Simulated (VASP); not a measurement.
Write the native input for VASP 6.6.1 that does the following.

| Item | Value |
| --- | --- |
| Task | single point |
| Functional | LDA |
| Potentials or basis | VASP PAW LDA potentials, release 64 (Zr_sv) |
| Cutoff | 520 eV |
| k mesh | 15 × 15 × 1 |
| Occupations | fermi-dirac, width 0.1 eV |
| Spin | no spin polarisation |
| Dipole correction | yes |
| Further INCAR settings | ALGO = Normal; EDIFF = 1e-07; NBANDS = 32 |

The structure of Zr lies in POSCAR:

```
Zr
1.0
    3.1435815864      0.0000000000      0.0000000000
   -1.5717907932      2.7224215127      0.0000000000
    0.0000000000      0.0000000000     23.6400000000
Zr
4
Direct
    0.8333333333      0.1666666667      0.3425202861
    0.1666666667      0.8333333333      0.4444942213
    0.8333333333      0.1666666667      0.5555057847
    0.1666666667      0.8333333333      0.6574797078
```

One way to write it, as run:

INCAR

```
SYSTEM = Zr
ALGO     = Normal         ! electronic algorithm
DIPOL    = 0.5 0.5 0.500
EDIFF    = 1E-7           ! SCF threshold, eV
ENCUT    = 520            ! plane-wave cutoff, eV
GGA      = CA             ! functional
IDIPOL   = 3            
ISIF     = 2              ! what is computed and relaxed
ISMEAR   = -1             ! smearing method
LASPH    = .True.         ! aspherical terms in the spheres
LCHARG   = .True.         ! write CHGCAR
LDIPOL   = .True.       
LELF     = .True.         ! ELF
LREAL    = .False.        ! projectors in reciprocal space
LVACPOTAV= .True.       
LVHAR    = .True.       
LWAVE    = .False.        ! write WAVECAR
NBANDS   = 32             ! bands
NELM     = 60             ! most SCF steps
PREC     = Accurate       ! precision mode
SIGMA    = 0.1            ! smearing width, eV
```

KPOINTS

```
k-points
0
Gamma
  15 15 1
  0 0 0
```

Potentials or basis: VASP PAW LDA potentials, release 64 (Zr_sv).

Command:

```bash
$ cat potpaw_LDA.64/Zr_sv/POTCAR > POTCAR
$ mpirun -np 1 vasp_std > vasp.out
```

Results of the run:

| Item | Value |
| --- | --- |
| Largest force | 0.009 eV/Å |
| Band gap on the k mesh | zero (bands 24 and 25 overlap by 1.35 eV) |

Wall time 2.7 min on 1 thread of AMD EPYC 9R45 96-Core Processor (Zen 5), with other jobs on the host, peak memory 0.28 GiB.
